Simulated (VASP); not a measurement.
# PbS in VASP: further runs, part 2 of 2

VASP 6.6.1.

## (3) Relaxation of the atoms, r2SCAN

POSCAR

```
PbS
1.0
    2.9405000000     -2.9000000000      0.0000000000
    2.9405000000      2.9000000000      0.0000000000
   -1.0800549142      0.0000000000     11.7092938464
Pb S
2 2
Direct
    0.7756000000      0.7756000000      0.6363800000
    0.2244000000      0.2244000000      0.3636200000
    0.2684000000      0.2684000000      0.5986000000
    0.7316000000      0.7316000000      0.4014000000
```

INCAR.step1

```
PREC = Accurate
ENCUT = 520
ISMEAR = -1
SIGMA = 0.01
LREAL = False
LASPH = True
NELM = 60
GGA = PE
ALGO = Normal
EDIFF = 1E-4
LWAVE = True
LCHARG = False
KPAR = 4
```

INCAR.step2

```
PREC = Accurate
ENCUT = 520
EDIFF = 1E-7
ISMEAR = -1
SIGMA = 0.01
LREAL = False
LASPH = True
NELM = 60
ALGO = Normal
ISIF = 2
LWAVE = False
LCHARG = False
METAGGA = R2SCAN
LMIXTAU = True
IBRION = 2
NSW = 80
EDIFFG = -0.02
ISTART = 1
KPAR = 4
```

KPOINTS

```
regular mesh
0
Gamma
  8 8 3
```

Potentials or basis: VASP PAW PBE potentials, release 64 (Pb_d, S).

Run with:

```
> cat potpaw_PBE.64/Pb_d/POTCAR potpaw_PBE.64/S/POTCAR > POTCAR
> cp INCAR.step1 INCAR
> mpirun -np 4 vasp_std > vasp.out
> cp INCAR.step2 INCAR
> mpirun -np 4 vasp_std > vasp.out
```

OUTCAR:

```text
PREC = Accurate
   ENCUT = 520
   EDIFF = 1E-7
   ISMEAR = -1
   LREAL = False
   LASPH = True
   NELM = 60
   ISIF = 2
   METAGGA = R2SCAN
   IBRION = 2
   NSW = 80
   EDIFFG = -0.02
   ISTART = 1

 ion  position               nearest neighbor table
   1  0.776  0.776  0.636-   4 2.75   3 2.93   3 2.93   3 2.97   3 2.98
   2  0.224  0.224  0.364-   3 2.75   4 2.93   4 2.93   4 2.97   4 2.98
   3  0.268  0.268  0.599-   2 2.75   1 2.93   1 2.93   1 2.97   1 2.98
   4  0.732  0.732  0.401-   1 2.75   2 2.93   2 2.93   2 2.97   2 2.98

  LATTYP: Found a base centered monoclinic cell.
 ALAT       =     5.8810000000
 B/A-ratio  =     0.9862268322
 C/A-ratio  =     1.9994898827
 COS(beta)  =    -0.0918492146

  Lattice vectors:

 A1 = (   2.9405000000,  -2.9000000000,   0.0000000000)
[... 484 lines left out ...]

 number of electron      40.0000004 magnetization

 Free energy of the ion-electron system (eV)
  ---------------------------------------------------
  ext. energy  EPLUGINS =         0.00000000
  ---------------------------------------------------
  free energy    TOTEN  =      -130.86934040 eV

  energy without entropy =     -130.86934040  energy(sigma->0) =     -130.86934040

 E-fermi :   0.7523     XC(G=0):  -5.9603

 val. band max:        0.4762981809   @ k =   0.3750   0.0000   0.3333
 cond. band min:       2.3341985641   @ k =   0.0000   0.0000   0.3333
 fundamental gap:      1.8579003832
 Fermi energy:         0.7523487679

 k-point     1 :       0.0000    0.0000    0.0000
  band No.  band energies     occupation
      1     -16.4458      2.00000
      2     -16.3181      2.00000
      3     -16.3034      2.00000
      4     -16.2982      2.00000
      5     -16.2703      2.00000
      6     -16.2586      2.00000
[... 637 lines left out ...]
     23       4.6583      0.00000
     24       4.9836      0.00000

 [... further k-points ...]
[... 5 lines left out ...]
  --------------------------------------------------------------------------------------
  -------------------------------------------------------------------------------------
  Total        1.1785137      2.4506753     -0.0035750      0.0000000      0.0000000     -0.0031047
  in kB        9.4550829     19.6614920     -0.0286815      0.0000000      0.0000000     -0.0249085
  external PRESSURE =       9.6959645 kB  Pullay stress =       0.0000000 kB
[... 19 lines left out ...]
  FREE ENERGIE OF THE ION-ELECTRON SYSTEM (eV)
  ---------------------------------------------------
  free  energy   TOTEN  =      -130.8693404049 eV

  energy  without entropy=     -130.8693404049  energy(sigma->0) =     -130.86934040

 reached required accuracy - stopping structural energy minimisation
```

OUTCAR.step1:

```text
PREC = Accurate
   ENCUT = 520
   ISMEAR = -1
   LREAL = False
   LASPH = True
   NELM = 60
[... 877 lines left out ...]
      0.92697      0.00000      4.25773         0.001644      0.000000      0.412296
      0.93194      0.00000      7.00918        -0.003692      0.000000     -0.064556
      3.86901      0.00000      4.70011         0.003692      0.000000      0.064556
 -----------------------------------------------------------------------------------
    total drift:                                0.000000      0.000000      0.000000

  FREE ENERGIE OF THE ION-ELECTRON SYSTEM (eV)
  ---------------------------------------------------
  free  energy   TOTEN  =       -17.1834019180 eV

  energy  without entropy=      -17.1834019180  energy(sigma->0) =      -17.18340192
```

It took 20 min on 4 MPI ranks of Intel Xeon 6975P-C (Granite Rapids), shared host; peak memory 0.47 GiB.

Results:

| Item | Value |
| --- | --- |
| Free energy | -130.8693 eV |
| Energy gained by relaxing | 14.5 meV/atom |
| Ionic steps | 9 |
| Largest force after relaxing | 0.008 eV/Å |
| Band gap on the k mesh | 1.86 eV (least direct gap 2.04 eV) |

Forces on the atoms (eV/Å):
```
Pb  -0.002  0.000  0.008
Pb   0.002  0.000 -0.008
S    0.001  0.000  0.006
S   -0.001  0.000 -0.006
```

Step by step:
```
step  energy change (eV)  largest force (eV/Å)  pressure (GPa)
   1              0.0000                0.5535           -0.31
   2             -0.0282                0.3888            0.05
   3             -0.0484                0.1313            0.73
   4             -0.0508                0.1107            0.75
   5             -0.0558                0.0530            0.83
   6             -0.0575                0.0477            0.95
   7             -0.0581                0.0215            0.91
   8             -0.0581                0.0221            0.91
   9             -0.0581                0.0083            0.97
```

Final structure:
```
CELL_PARAMETERS angstrom
2.94050 -2.90000 0.00000
2.94050 2.90000 0.00000
-1.08005 0.00000 11.70929
ATOMIC_POSITIONS crystal
Pb 0.77354 0.77354 0.62648
Pb 0.22646 0.22646 0.37352
S 0.26867 0.26867 0.60155
S 0.73133 0.73133 0.39845
```

Levels at points of the mesh, in eV from the valence-band top:
| k point | band 17 | band 18 | band 19 | band 20 | band 21 | band 22 | band 23 | band 24 |
| --- | --- | --- | --- | --- | --- | --- | --- | --- |
| (0.00, 0.00, 0.00) | -2.74 | -1.69 | -1.57 | -0.18 | 1.94 | 3.88 | 5.22 | 5.70 |
| (0.50, 0.00, 0.00) | -1.24 | -1.24 | -0.25 | -0.25 | 2.41 | 2.41 | 3.39 | 3.39 |
| (0.50, 0.50, 0.00) | -3.14 | -3.11 | -1.72 | -1.61 | 4.32 | 4.45 | 5.36 | 5.52 |

Caveat: there is no dipole correction, which matters where the two faces differ; the PAW data sets were made with another functional, which shifts forces and pressure a little; spin-orbit coupling is left out, which moves the levels of the heavy elements.
